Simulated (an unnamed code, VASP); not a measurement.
SiO2: VASP beside the unnamed code

```
CELL_PARAMETERS angstrom
0.00000 4.81477 7.48509
2.40475 0.00000 7.48509
2.40475 4.81477 0.00000
ATOMIC_POSITIONS crystal
Si 0.56352 0.56352 0.93648
Si 0.31352 0.31352 0.68648
Si 0.68648 0.68648 0.31352
Si 0.93648 0.93648 0.56352
O 0.62500 0.12500 0.62500
O 0.62500 0.62500 0.12500
O 0.62500 0.62500 0.62500
O 0.12500 0.62500 0.62500
O 0.18965 0.81035 0.18965
O 0.81035 0.18965 0.81035
O 0.43965 0.06035 0.43965
O 0.06035 0.43965 0.06035
```

Alike in both runs: task single point; functional PBE; k mesh 6 × 6 × 6; no spin polarisation.

|  | VASP | unnamed code |
| --- | --- | --- |
| version | VASP 6.6.1 | unnamed code |
| potentials or method | VASP PAW PBE potentials, release 64 (Si, O) | scalar-relativistic, plane waves, PAW |
| plane-wave cutoff (eV) | 520 | 420 |
| occupations | methfessel-paxton of order 1, width 0.02 eV | methfessel-paxton of order 1, width 0.15 eV |
| valence electrons in the cell | 64 | 64 |

```csv
,VASP,unnamed code,unnamed code less VASP
gap on the k mesh at the Fermi level (eV),5.40,5.40,0.000
pressure (GPa),-3.3,-3.4,-0.06
"traceless stress, the component that is largest in VASP (GPa)",-0.11,0.01,+0.120
rms of the force components (eV/Å),0.009,0.001,-0.0078
```

Atom by atom the forces differ by 0.010 eV/Å (rms over components). The unnamed code's warnings: stress scf threshold loose.

Time and hardware:

- unnamed code: 11 s of wall time on 2 threads of an Arm Neoverse V1, started by `dft run input.yaml --threads 2 --pin off --max-ram 5120MiB --backend cpu --events-out ev --progress --plain --runs-dir out`.

Each run was timed once on a shared host, so it is rough. A run may also have computed things that aren't shown. The unnamed code was a development build. These times show the scale of the cost.
